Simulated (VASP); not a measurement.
Input of a VASP 6.6.1 run:

Contents of INCAR:

```
ALGO = Normal ; EDIFF = 1E-6
ENCUT = 520 ; GGA = PE
ISIF = 2 ; ISMEAR = 0
LASPH = True ; LCHARG = False
LREAL = False ; LWAVE = False
NBANDS = 32 ; NELM = 100
PREC = Accurate ; SIGMA = 0.1
```

The input KPOINTS:

```
k-points
0
Gamma
  8 8 8
```

POSCAR

```
Sc4Si
1.0
    4.9656592064      0.0000000000      0.0000000000
    0.0000000000      4.9656592064      0.0000000000
    0.0000000000      0.0000000000      4.9656592064
Sc Si
4 1
Direct
    0.0000000000      0.0000000000      0.0000000000
    0.5000000000      0.0000000000      0.0000000000
    0.0000000000      0.5000000000      0.0000000000
    0.0000000000      0.0000000000      0.5000000000
    0.5000000000      0.5000000000      0.5000000000
```

Potentials or basis: VASP PAW PBE potentials, release 64 (Sc_sv, Si).

Command:

```bash
$ cat potpaw_PBE.64/Sc_sv/POTCAR potpaw_PBE.64/Si/POTCAR > POTCAR
$ mpirun -np 1 vasp_std > vasp.out
```

Q: What does it give for the pressure?

A: 0.1 GPa.

Q: Estimate the band gap on the k mesh.

A: Zero (bands 24 and 25 overlap by 1.17 eV).

The PBE single point behind this (5 atoms in its input) needed 84 s of wall time on one MPI rank of Intel Xeon 6975P-C (Granite Rapids). The host was shared, so the time is rough.
